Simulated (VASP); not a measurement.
# CdTe in VASP: further runs, part 2 of 2

VASP 6.6.1.

**5. Single point, r2SCAN (uniaxial x strain +4.0%)**

File POSCAR:

```
CdTe
1.0
    0.0000000000      3.2799551146      3.2799551146
    3.4111533192      0.0000000000      3.2799551146
    3.4111533192      3.2799551146      0.0000000000
Cd Te
1 1
Direct
    0.0000000000      0.0000000000      0.0000000000
    0.2500000000      0.2500000000      0.2500000000
```

File INCAR.step1:

```
SYSTEM = CdTe
PREC = Accurate
ENCUT = 520
ISMEAR = 0
SIGMA = 0.01
LREAL = .FALSE.
LASPH = .TRUE.
NELM = 60
NBANDS = 16
GGA = PE
ALGO = Normal
EDIFF = 1E-4
LWAVE = .TRUE.
LCHARG = .FALSE.
```

File INCAR.step2:

```
SYSTEM = CdTe
PREC = Accurate
ENCUT = 520
EDIFF = 1E-7
ISMEAR = 0
SIGMA = 0.01
LREAL = .FALSE.
LASPH = .TRUE.
NELM = 60
ALGO = Normal
ISIF = 2
LWAVE = .FALSE.
LCHARG = .TRUE.
METAGGA = R2SCAN
LMIXTAU = .TRUE.
LELF = .TRUE.
LVHAR = .TRUE.
NBANDS = 16
ISTART = 1
```

File KPOINTS:

```
Automatic mesh
0
G
  6 6 6
  0 0 0
```

Potentials or basis: VASP PAW PBE potentials, release 64 (Cd, Te).

Started as:

```console
$ cat potpaw_PBE.64/Cd/POTCAR potpaw_PBE.64/Te/POTCAR > POTCAR
$ cp INCAR.step1 INCAR
$ mpirun -np 1 vasp_std > vasp.out
$ cp INCAR.step2 INCAR
$ mpirun -np 1 vasp_std > vasp.out
```

OUTCAR:

```text
SYSTEM = CdTe
   PREC = Accurate
   ENCUT = 520
   EDIFF = 1E-7
   ISMEAR = 0
   LREAL = .FALSE.
   LASPH = .TRUE.
   NELM = 60
   ISIF = 2
   METAGGA = R2SCAN
   ISTART = 1

 ion  position               nearest neighbor table
   1  0.000  0.000  0.000-   2 2.88   2 2.88   2 2.88   2 2.88
   2  0.250  0.250  0.250-   1 2.88   1 2.88   1 2.88   1 2.88

  LATTYP: Found a body centered tetragonal cell.
 ALAT       =     4.6385570070
 C/A-ratio  =     1.4707821049

  Lattice vectors:

 A1 = (   3.4111533192,   0.0000000000,   3.2799551146)
 A2 = (   3.4111533192,   0.0000000000,  -3.2799551146)
 A3 = (  -3.4111533192,   3.2799551146,   0.0000000000)

Analysis of symmetry for initial positions (statically):
=====================================================================
 Subroutine PRICEL returns:
 Original cell was already a primitive cell.

 Routine SETGRP: Setting up the symmetry group for a
 body centered tetragonal supercell.

 Subroutine GETGRP returns: Found  8 space group operations
 (whereof  8 operations were pure point group operations)
 out of a pool of 16 trial point group operations.

The static configuration has the point symmetry D_2d.

Analysis of symmetry for dynamics (positions and initial velocities):
=====================================================================
 Subroutine PRICEL returns:
 Original cell was already a primitive cell.

 Routine SETGRP: Setting up the symmetry group for a
 body centered tetragonal supercell.

 Subroutine GETGRP returns: Found  8 space group operations
 (whereof  8 operations were pure point group operations)
 out of a pool of 16 trial point group operations.

The dynamic configuration has the point symmetry D_2d.

 Subroutine INISYM returns: Found  8 space group operations
[... 107 lines left out ...]
   PSTRESS=    0.0 pullay stress
   NELECT =      18.0000    total number of electrons
   NUPDOWN=      -1.0000    fix difference up-down
   EMIN   =  10.00;   EMAX   =-10.00  energy-range for DOS
   EFERMI =   0.00;   METHOD = LEGACY
   ISMEAR =     0;   SIGMA  =   0.01  broadening in eV -4-tet -1-fermi 0-gaus
   EFERMI_NEDOS =   21; number of points for ismear=-14 and -15
   IALGO  =     38    algorithm
   IMIX   =      4    mixing-type and parameters
     AMIX     =   0.40;   BMIX     =  1.00
     AMIX_MAG =   1.60;   BMIX_MAG =  1.00
  volume/ion in A,a.u.               =      36.70       247.65
  Fermi-wavevector in a.u.,A,eV,Ry     =   1.024731  1.936461 14.287126  1.050074
  Thomas-Fermi vector in A             =   2.158534
   LORBIT       =      0    0 simple, 1 ext, 2 COOP (PROOUT), +10 PAW based schemes
   METAGGA = R2SCAN    functional components
   LHFCALC =     F    Hartree Fock is set to
   AEXX    =    0.0000 exact exchange contribution
   IVDW    =     0    specifies the selected vdW correction
   LEPSILON=     F    determine dielectric tensor
   LRPA    =     F    only Hartree local field effects (RPA)
 non-spin polarized calculation
 Gauss-broadening in eV      SIGMA  =   0.01
  energy-cutoff  :      520.00
  volume of cell :       73.40
 maximum number of plane-waves:      1997
 NGX is ok and might be reduce to    36
   NGX = 17   NGY = 17   NGZ = 17

 number of electron      18.0000002 magnetization

 Free energy of the ion-electron system (eV)
  ---------------------------------------------------
  ext. energy  EPLUGINS =         0.00000000
  ---------------------------------------------------
  free energy    TOTEN  =       -46.62501997 eV

  energy without entropy =      -46.62501997  energy(sigma->0) =      -46.62501997

 E-fermi :   1.5578     XC(G=0):  -8.7576

 val. band max:        1.4862038005   @ k =   0.0000   0.0000   0.0000
 cond. band min:       2.4633743213   @ k =   0.0000   0.0000   0.0000
 fundamental gap:      0.9771705208
 Fermi energy:         1.5577583436

 k-point     1 :       0.0000    0.0000    0.0000
  band No.  band energies     occupation
      1      -9.6607      2.00000
      2      -6.9002      2.00000
      3      -6.8900      2.00000
      4      -6.8900      2.00000
      5      -6.6666      2.00000
      6      -6.6658      2.00000
[... 433 lines left out ...]
      3      -6.7865      2.00000
      4      -6.6896      2.00000
      5      -6.6609      2.00000
      6      -6.2084      2.00000
[... 8 lines left out ...]
     15      12.4533      0.00000
     16      13.2454      0.00000

 [... further k-points ...]
[... 5 lines left out ...]
  --------------------------------------------------------------------------------------
  -------------------------------------------------------------------------------------
  Total       -0.8751333     -0.5276821     -0.5276821      0.0000000      0.0000000      0.0000000
  in kB      -19.1037114    -11.5190294    -11.5190294      0.0000000      0.0000000      0.0000000
  external PRESSURE =     -14.0472567 kB  Pullay stress =       0.0000000 kB

 VOLUME and BASIS-vectors are now :
 -----------------------------------------------------------------------------
  energy-cutoff  :      520.00
  volume of cell :       73.40
      direct lattice vectors                 reciprocal lattice vectors
     0.000000000  3.279955115  3.279955115    -0.146577991  0.152441110  0.152441110
     3.411153319  0.000000000  3.279955115     0.146577991 -0.152441110  0.152441110
     3.411153319  3.279955115  0.000000000     0.146577991  0.152441110 -0.152441110

 POSITION                                       TOTAL-FORCE (eV/Angst)
 -----------------------------------------------------------------------------------
      0.00000      0.00000      0.00000         0.000000     -0.000000     -0.000000
      1.70558      1.63998      1.63998         0.000000      0.000000      0.000000
 -----------------------------------------------------------------------------------
    total drift:                                0.000000     -0.000002     -0.000002

  FREE ENERGIE OF THE ION-ELECTRON SYSTEM (eV)
  ---------------------------------------------------
  free  energy   TOTEN  =       -46.6250199697 eV

  energy  without entropy=      -46.6250199697  energy(sigma->0) =      -46.62501997
```

OSZICAR.step1:

```text
N       E                     dE             d eps       ncg     rms          rms(c)
DAV:   1     0.103201071559E+03    0.10320E+03   -0.81491E+03   960   0.964E+02
DAV:   2    -0.117550014346E+01   -0.10438E+03   -0.99390E+02  1168   0.236E+02
DAV:   3    -0.500303308427E+01   -0.38275E+01   -0.38224E+01  1152   0.471E+01
DAV:   4    -0.504128053386E+01   -0.38247E-01   -0.38245E-01  1544   0.409E+00
DAV:   5    -0.504137089156E+01   -0.90358E-04   -0.90358E-04  1192   0.188E-01    0.480E+00
DAV:   6    -0.481617468804E+01    0.22520E+00   -0.38101E-01  1128   0.692E+00    0.405E+00
DAV:   7    -0.480089147923E+01    0.15283E-01   -0.10079E-01  1120   0.201E+00    0.161E+00
DAV:   8    -0.480188350368E+01   -0.99202E-03   -0.97408E-03  1112   0.109E+00    0.436E-01
DAV:   9    -0.480224541740E+01   -0.36191E-03   -0.98382E-04  1192   0.307E-01    0.929E-02
DAV:  10    -0.480230244060E+01   -0.57023E-04   -0.10115E-04  1000   0.999E-02
   1 F= -.48023024E+01 E0= -.48023024E+01  d E =-.228262E-15
```

Run time: 88 s. Hardware: 1 thread of Intel Xeon Platinum 8488C (Sapphire Rapids), shared host; peak memory 0.23 GiB.

What came out:

```yaml
Free_energy: -46.6250 eV
Pressure: -1.4 GPa
Band_gap_on_the_k_mesh: 0.98 eV, direct
```

Levels at points of the mesh, in eV from the valence-band top:
| k point | band 6 | band 7 | band 8 | band 9 | band 10 | band 11 | band 12 | band 13 |
| --- | --- | --- | --- | --- | --- | --- | --- | --- |
| (0.00, 0.00, 0.00) | -8.15 | -0.13 | 0.00 | 0.00 | 0.98 | 5.03 | 5.03 | 5.05 |
| (0.50, 0.00, 0.00) | -7.84 | -4.11 | -0.82 | -0.63 | 2.09 | 5.47 | 5.68 | 7.28 |
| (0.50, 0.50, 0.00) | -7.69 | -3.97 | -1.78 | -1.73 | 2.84 | 2.94 | 9.06 | 9.19 |
| (0.00, 0.50, 0.50) | -7.75 | -4.15 | -1.59 | -1.59 | 3.09 | 3.13 | 8.79 | 9.38 |

Caveat: the cell differs from its parent crystal (uniaxial x strain +4.0%); the PAW data sets were made with another functional, which shifts forces and pressure a little; spin-orbit coupling is left out, which moves the levels of the heavy elements.

**6. Summary**

| level | cell | k mesh | cutoff (eV) | smearing | gap on the mesh (eV) | pressure (GPa) |
| --- | --- | --- | --- | --- | --- | --- |
| PBE | a = 4.639, b = 4.639, c = 4.708 Å, angles 59.5, 59.5, 59.0°, 2 atoms | 6 × 6 × 6 | 520 | fermi-dirac 0.02 eV | 0.58 | 1.1 |
| PBE | a = 4.639, b = 4.732, c = 4.732 Å, angles 58.7, 60.7, 60.7°, 2 atoms | 4 × 4 × 4 | 500 | gaussian 0.01 eV | 0.48 | -0.2 |
| PBE | a = 4.623 Å, angles 60.2°, 2 atoms | 4 × 4 × 4 | 500 | gaussian 0.01 eV | 0.65 | 1.5 |
| r2SCAN | a = 4.639, b = 4.732, c = 4.732 Å, angles 58.7, 60.7, 60.7°, 2 atoms | 6 × 6 × 6 | 520 | gaussian 0.01 eV | 0.98 | -1.4 |

Alike in all rows: task single point; potentials or basis VASP PAW PBE potentials, release 64 (Cd, Te); no spin polarisation.

Caveats: spin-orbit coupling is left out, which moves the levels of the heavy elements; the PAW data sets were made with another functional, which shifts forces and pressure a little (some runs).

Total energies depend on the potentials used, so only differences within one code and one set of settings carry meaning.
